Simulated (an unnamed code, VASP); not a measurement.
**Ge in VASP and in the unnamed code**

INCAR

```
SYSTEM = Ge
PREC     = Accurate       ! precision mode
ENCUT    = 520            ! plane-wave cutoff, eV
EDIFF    = 1E-6           ! SCF threshold, eV
ISMEAR   = -1             ! smearing method
SIGMA    = 0.1            ! smearing width, eV
LREAL    = .FALSE.        ! projectors in reciprocal space
LASPH    = .TRUE.         ! aspherical terms in the spheres
NELM     = 80             ! most SCF steps
ALGO     = Normal         ! electronic algorithm
ISIF     = 2              ! what is computed and relaxed
LWAVE    = .FALSE.        ! write WAVECAR
LCHARG   = .TRUE.         ! write CHGCAR
GGA      = CA             ! functional
LELF     = .TRUE.         ! ELF
LVHAR    = .TRUE.       
NBANDS   = 21             ! bands
```

KPOINTS

```
Automatic mesh
0
G
  14 14 10
  0 0 0
```

The input POSCAR:

```
Ge
1.0
   -2.4595864025      2.4629095800      1.3526153611
    2.4629095800     -2.4595864025      1.3526153611
    2.4735386189      2.4735386189     -1.3465289554
Ge
2
Direct
    0.9998962798      0.0001037202      1.0000000000
    0.7501037202      0.2498962798      0.5000000000
```

Input for the unnamed code:

```yaml
crystal:
  lattice:
    - [-2.4595864025, 2.46290958, 1.3526153611]
    - [2.46290958, -2.4595864025, 1.3526153611]
    - [2.4735386189, 2.4735386189, -1.3465289554]
  atoms:
    - { symbol: Ge, position: [0.9998962798, 0.0001037202, 1.0] }
    - { symbol: Ge, position: [0.7501037202, 0.2498962798, 0.5] }
hamiltonian:
  xc: lda
  pseudopotentials:
    kind: paw
    paw:
      Ge: "pseudopotentials/Ge.paw"
basis:
  ecutwfc: 420
  fft_grid_basis: typed
kpoints:
  mp_grid: { grid: [14, 14, 10], shift: [0, 0, 0] }
magnetization:
  spin_polarized: false
scf:
  occupations: { method: fermi_dirac, width: 0.1 }
  lower_state_search: "off"
output:
  stress: true
  write_density: true
  write_potential: true
  elf: true
  volumetric_format: npy
```

Alike in both runs: task single point; functional LDA; k mesh 14 × 14 × 10; occupations fermi-dirac, width 0.1 eV; no spin polarisation.

|  | VASP | unnamed code |
| --- | --- | --- |
| version | VASP 6.6.1 | unnamed code |
| potentials or method | VASP PAW LDA potentials, release 64 (Ge_d), cutoff 520 eV | plane waves (420 eV) with PAW, scalar-relativistic |
| valence electrons in the cell | 28 | 28 |

```csv
,VASP,unnamed code,unnamed code less VASP
pressure (GPa),8.5,8.4,-0.07
"traceless stress, the component that is largest in VASP (GPa)",0.49,0.48,-0.010
```

LDA's correlation is that of Perdew and Zunger in VASP and of Perdew and Wang (1992) in the unnamed code.
